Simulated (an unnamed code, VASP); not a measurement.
## Two plane-wave programs on LiMo3O4

```
CELL_PARAMETERS angstrom
4.52325 0.00000 0.00000
0.00000 4.52325 0.00000
0.00000 0.00000 4.52325
ATOMIC_POSITIONS crystal
Li 0.00000 0.00000 0.00000
Mo 0.50000 0.00000 0.00000
Mo 0.00000 0.50000 0.00000
Mo 0.00000 0.00000 0.50000
O 0.28390 0.28390 0.28390
O 0.28390 0.71610 0.71610
O 0.71610 0.71610 0.28390
O 0.71610 0.28390 0.71610
```

Alike in both runs: task relaxation of cell and atoms; functional PBE; k mesh 8 × 8 × 8; occupations gaussian, width 0.1 eV; no spin polarisation.

|  | VASP | unnamed code |
| --- | --- | --- |
| version | VASP 6.6.1 | unnamed code |
| potentials or method | VASP PAW PBE potentials, release 64 (Li_sv, Mo_sv, O) | scalar-relativistic, plane waves, PAW |
| plane-wave cutoff (eV) | 600 | 420 |
| valence electrons in the cell | 69 | 69 |

```csv
,VASP,unnamed code,unnamed code less VASP
"gap on the k mesh at the Fermi level, each at its own relaxed structure (eV)",none,none,-
relaxed volume (Å³/atom),11.61,11.59,-0.019
relaxed length of the cell vector where the two differ most in proportion (Å),4.528,4.526,-0.0024
```

A gap of «none» marks a metal or a gap that the smearing closes.

Noted on VASP's run: the cutoff is under 1.25 times that of the potentials, so the pressure is a little rough.

Time and hardware:

- unnamed code: 47 s of wall time on 1 thread of an Arm Neoverse V2, started by `dft run input.yaml --threads 1 --pin off --max-ram 2560MiB --backend cpu --events-out ev --progress --plain --runs-dir out`.

Each run was timed once on a shared host, so it is rough. The unnamed code's time covers its whole relaxation, of 4 steps. The unnamed code was a development build. These times show the scale of the cost.
